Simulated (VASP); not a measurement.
The system is SnO.

```xyz
4
Lattice="3.8390 0.0000 0.0000 0.0000 3.8390 0.0000 0.0000 0.0000 4.9193" Properties=species:S:1:pos:R:3 pbc="T T T"
Sn    1.9195    0.0000    3.7614
Sn    0.0000    1.9195    1.1579
O     0.0000    0.0000    0.0000
O     1.9195    1.9195    0.0000
```

Base run:

| Item | Value |
| --- | --- |
| Program | VASP 6.6.1 |
| Functional | revPBE |
| Dispersion | D4 |
| Potentials or basis | VASP PAW PBE potentials, release 64 (Sn_d, O_h) |
| Cutoff | 1340 eV |
| k mesh | 7 × 7 × 6 |
| Occupations | fermi-dirac, width 0.05 eV |
| Spin | no spin polarisation |

Its results: band gap on the k mesh 0.45 eV (least direct gap 2.03 eV); pressure 0.0 GPa; largest force 0.339 eV/Å.

Question: After a change of settings the same cell gave: band gap on the k mesh 0.47 eV (least direct gap 2.03 eV); pressure 1.6 GPa; largest force 0.138 eV/Å. Which change was it?
A. dispersion from D4 to none
B. functional from revPBE to b88 exchange, pbe correlation; dispersion from D4 to none
C. dispersion from D4 to D3(BJ); potentials or basis from VASP PAW PBE potentials, release 64 (Sn_d, O_h) to VASP PAW PBE potentials, release 64 (Sn_d, O); cutoff from 1340 eV to 520 eV

Answer: B.

Caveats: semilocal functionals underestimate gaps, and a narrow one can read as zero; the PAW data sets were made with another functional, which shifts forces and pressure a little; spin-orbit coupling is left out, which moves the levels of the heavy elements.

Cost: 4 timed runs behind this (inputs of 4 atoms) needed 40 s to 7.9 min of wall time each, on one MPI rank of various AMD EPYC and Intel Xeon processors. Among them: revPBE+D3(BJ) single point, 40 s; revPBE single point, 5.3 min; revPBE+D4 single point, 7.9 min. Launch command: `mpirun -np 1 vasp_std > vasp.out`. The times give a sense of scale, and aren't a controlled comparison. The hosts were shared with other jobs, which can slow a run.
